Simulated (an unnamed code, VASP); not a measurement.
## Two plane-wave programs on TaS2

File INCAR:

```
SYSTEM = TaS2
PREC = Accurate
ENCUT = 400
EDIFF = 1E-6
ISMEAR = 0
SIGMA = 0.04
LREAL = .False.
LASPH = .True.
NELM = 120
ALGO = Normal
ISIF = 2
LWAVE = .False.
LCHARG = .False.
LDIPOL = .True.
IDIPOL = 3
DIPOL = 0.5 0.5 0.384
GGA = PS
IVDW = 12
NBANDS = 18
GGA_COMPAT = .False.
NELMDL = -8
```

KPOINTS

```
Automatic mesh
0
Gamma
  12 12 1
  0 0 0
```

POSCAR

```
TaS2
1.0
    3.2740703218      0.0000000000      0.0000000000
   -1.6370351609      2.8354280724      0.0000000000
    0.0000000000      0.0000000000     24.5200000000
S Ta
2 1
Direct
    0.6666666667      0.3333333333      0.3199602494
    0.6666666667      0.3333333333      0.4472936348
    0.3333333333      0.6666666667      0.3839797528
```

Input for the unnamed code:

```yaml
crystal:
  lattice:
    - [3.2740703218, 0.0, 0.0]
    - [-1.6370351609, 2.8354280724, 0.0]
    - [0.0, 0.0, 24.52]
  atoms:
    - { symbol: S, position: [0.6666666667, 0.3333333333, 0.3199602494] }
    - { symbol: Ta, position: [0.3333333333, 0.6666666667, 0.3839797528] }
    - { symbol: S, position: [0.6666666667, 0.3333333333, 0.4472936348] }
basis:
  ecutwfc: 420
kpoints:
  mp_grid: { grid: [12, 12, 1] }
hamiltonian:
  xc: pbesol
  dispersion: d3bj
scf:
  occupations: { method: gaussian, width: 0.04 }
  n_extra_bands: 7
  max_iter: 160
output:
  forces: true
  eigenvalues: true
efield:
  axis: 3
  dipole_correction: true
```

Alike in both runs: task single point; functional PBEsol; dispersion D3(BJ); k mesh 12 × 12 × 1; occupations gaussian, width 0.04 eV; no spin polarisation.

```csv
,VASP,unnamed code
version,VASP 6.6.1,unnamed code
potentials or method,"VASP PAW PBE potentials, release 64 (S, Ta_pv), cutoff 400 eV","scalar-relativistic, plane waves, PAW"
valence electrons in the cell,23,25
```

```tsv
	VASP	unnamed code	unnamed code less VASP
gap on the k mesh at the Fermi level (eV)	none	none	-
rms of the force components (eV/Å)	0.090	0.087	-0.0024
```

VASP's potentials were made for PBE, not for PBEsol. A gap of «none» marks a metal or a gap that the smearing closes. VASP's potentials hold 23 valence electrons a cell and the unnamed code's 25, so a difference there can come from the potentials and not from the codes.

Neither program's run includes spin-orbit coupling.

Run times:

|  | unnamed code | VASP |
| --- | --- | --- |
| wall time | 1.6 s | not given |
| run on | 2 threads | 1 core |
| processor | AMD EPYC 9R45 (Zen 5) | AMD EPYC 7R13 |
| launch command | `dft run input.yaml --threads 2 --pin off --max-ram 5120MiB --backend cpu --events-out ev --progress --plain --runs-dir out` | `mpirun -np 1 vasp_std > vasp.out` |

Each run was timed once on a shared host, so it is rough. A run may also have computed things that aren't shown. The unnamed code was a development build.
